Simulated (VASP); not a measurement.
# Fe: single point with revPBE

The system is Fe.

```
Fe
1.0
    -1.38820    1.38820    1.38820
     1.38820   -1.38820    1.38820
     1.38820    1.38820   -1.38820
Fe
1
Direct
  0.00000 0.00000 0.00000
```

| Property | Result |
| --- | --- |
| Program | VASP 6.6.1 |
| Task | single point |
| Functional | revPBE |
| Potentials or basis | VASP PAW PBE potentials, release 64 (Fe) |
| Cutoff | 520 eV |
| k mesh | 15 × 15 × 15 |
| Occupations | fermi-dirac, width 0.1 eV |
| Spin | no spin polarisation |
| Dipole correction | no |
| Further INCAR settings | ALGO = Normal; EDIFF = 1e-06; NBANDS = 10 |

The pressure is -0.5 GPa and the band gap on the k mesh is zero (band 4 reaches 7.53 eV, above the bottom of band 5 at 5.71 eV).

Levels at points of the mesh, in eV from the Fermi level:
| k point | band 1 | band 2 | band 3 | band 4 | band 5 | band 6 | band 7 | band 8 |
| --- | --- | --- | --- | --- | --- | --- | --- | --- |
| (0.00, 0.00, 0.00) | -8.77 | -1.73 | -1.73 | -1.73 | -0.04 | -0.04 | 25.42 | 25.42 |

Run time: 9 s on 1 thread of AMD EPYC 7R13 Processor (Zen 3) (shared host), peak memory 0.1 GiB.

Caveat: the PAW data sets were made with another functional, which shifts forces and pressure a little; the run has no spin polarisation. Spin polarisation is off, so any magnetic state and its effect on volume and gap are missing.
